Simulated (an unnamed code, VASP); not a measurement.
# One calculation of B4Ru, two programs

INCAR

```
  ALGO = Normal
  EDIFF = 1E-7
  EDIFFG = -0.01
  ENCUT = 500
  GGA = PE
  GGA_COMPAT = False
  IBRION = 2
  ISIF = 3
  ISMEAR = 0
  ISPIN = 2
  LASPH = True
  LCHARG = False
  LMAXMIX = 4
  LORBIT = 11
  LREAL = False
  LWAVE = False
  MAGMOM = 0 0 0 0 0.44
  NELM = 200
  NELMIN = 4
  NSW = 100
  PREC = Accurate
  SIGMA = 0.1
```

KPOINTS

```
k-points
0
Gamma
  14 14 6
```

POSCAR

```
B4Ru
1.0
    2.6305013182      0.0000000000      0.0000000000
    0.0000000000      2.6305013182      0.0000000000
    0.0000000000      0.0000000000      6.7284174972
B Ru
4 1
Direct
    0.5000000000      0.5000000000      0.1758362811
    0.5000000000      0.5000000000      0.8241637189
    0.5000000000      0.0000000000      0.0000000000
    0.0000000000      0.5000000000      0.0000000000
    0.5000000000      0.5000000000      0.5000000000
```

Input for the unnamed code:

```yaml
crystal:
  lattice:
    - [2.6305013182, 0.0, 0.0]
    - [0.0, 2.6305013182, 0.0]
    - [0.0, 0.0, 6.7284174972]
  atoms:
    - { symbol: B, position: [0.5, 0.5, 0.1758362811] }
    - { symbol: B, position: [0.5, 0.5, 0.8241637189] }
    - { symbol: B, position: [0.5, 0.0, 0.0] }
    - { symbol: B, position: [0.0, 0.5, 0.0] }
    - { symbol: Ru, position: [0.5, 0.5, 0.5], spin: 0.44 }
basis:
  ecutwfc: 420
kpoints:
  mp_grid: { grid: [14, 14, 6] }
hamiltonian:
  xc: pbe
scf:
  occupations: { method: gaussian, width: 0.1 }
output:
  forces: true
  stress: true
  eigenvalues: true
  populations: true
magnetization:
  spin_polarized: true
relax:
  adjacent_minimum: "off"
  f_tol: 0.01
  max_steps: 80
  cell: { stress_tol: 0.05 }
```

Alike in both runs: task relaxation of cell and atoms; functional PBE; k mesh 14 × 14 × 6; occupations gaussian, width 0.1 eV; collinear spin.

|  | VASP | unnamed code |
| --- | --- | --- |
| version | VASP 6.6.1 | unnamed code |
| potentials or method | VASP PAW PBE potentials, release 64 (B, Ru_pv) | scalar-relativistic, plane waves, PAW |
| plane-wave cutoff (eV) | 500 | 420 |
| valence electrons in the cell | 26 | 28 |

```csv
,VASP,unnamed code,unnamed code less VASP
"gap on the k mesh at the Fermi level, each at its own relaxed structure (eV)",none,none,-
net moment per atom (μB),0.00,0.00,0.000
relaxed volume (Å³/atom),9.34,9.34,0.000
relaxed length of the cell vector where the two differ most in proportion (Å),6.726,6.726,+0.0006
```

A gap of «none» marks a metal or a gap that the smearing closes. VASP's potentials hold 26 valence electrons a cell and the unnamed code's 28, so a difference there can come from the potentials and not from the codes. The unnamed code's warnings: seeded moment not kept.

Time and hardware:

- unnamed code: 5.7 min of wall time on 1 thread of an Intel Xeon at 2.5 GHz (Skylake/Cascade Lake), started by `dft run input.yaml --threads 1 --pin off --max-ram 2560MiB --backend cpu --events-out ev --progress --plain --runs-dir out`.

Each time is that of a single run on a host shared with other jobs, which can slow it. The unnamed code's time covers its whole relaxation, of 7 steps. The unnamed code was a development build. These times show the scale of the cost.
